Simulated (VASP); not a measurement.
Here is a VASP 6.6.1 calculation.

The input INCAR:

```
PREC = Accurate ; ENCUT = 500
EDIFF = 1E-6 ; ISMEAR = 1
SIGMA = 0.01 ; LREAL = False
LASPH = True ; NELM = 120
ALGO = Normal ; ISIF = 2
LWAVE = False ; LCHARG = False
GGA = PE ; NBANDS = 21
GGA_COMPAT = False
```

The input KPOINTS:

```
regular mesh
0
Gamma
  10 10 10
```

File POSCAR:

```
Ge
1.0
    0.0000000000      2.8859759802      2.8859759802
    2.8859759802      0.0000000000      2.8859759802
    2.8859759802      2.8859759802      0.0000000000
Ge
2
Direct
    0.5000000000      0.5000000000      0.5000000000
    0.7500000000      0.7500000000      0.7500000000
```

Potentials or basis: VASP PAW PBE potentials, release 64 (Ge_d).

Launch:

```console
$ cat potpaw_PBE.64/Ge_d/POTCAR > POTCAR
$ mpirun -np 1 vasp_std > vasp.out
```

What does it give for the pressure?

-0.5 GPa.

What does it give for the band gap on the k mesh?

Zero (filled and empty bands touch).

Caveat: semilocal functionals underestimate gaps, and a narrow one can read as zero.

Cost: the PBE single point behind this (2 atoms in its input) took 43 s of wall time on one MPI rank of Intel Xeon 8481C. The host was shared with other jobs, which can slow a run.
